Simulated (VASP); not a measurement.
A run of VASP 6.6.1 is set up as follows.

The input INCAR:

```
  PREC = Accurate
  ENCUT = 400
  EDIFF = 1E-6
  ISMEAR = -1
  SIGMA = 0.01
  LREAL = False
  LASPH = True
  NELM = 200
  ALGO = Normal
  ISIF = 2
  LWAVE = False
  LCHARG = False
  ISPIN = 2
  MAGMOM = 3
  LORBIT = 11
  LMAXMIX = 4
  NBANDS = 16
  ISYM = 0
  GGA_COMPAT = False
```

File KPOINTS:

```
Automatic mesh
0
Gamma
  1 1 1
```

The input POSCAR:

```
Mn
1.0
   14.0000000000      0.0000000000      0.0000000000
    0.0000000000     14.4000000000      0.0000000000
    0.0000000000      0.0000000000     14.8000000000
Mn
1
Direct
    0.5000000000      0.5000000000      0.5000000000
```

Potentials or basis: VASP PAW LDA potentials, release 64 (Mn_pv).

The run is started by

```sh
$ cat potpaw_LDA.64/Mn_pv/POTCAR > POTCAR
$ mpirun -np 1 vasp_gam > vasp.out
```

Question: Predict the band gap on the k mesh.

Answer: 0.36 eV.

Question: Predict the site moments.

Answer: Mn +4.69 μB.

Time and hardware: the LDA single point behind this needed 3.2 min (wall time) on one MPI rank of Intel Xeon 8481C. The host was shared with other jobs.
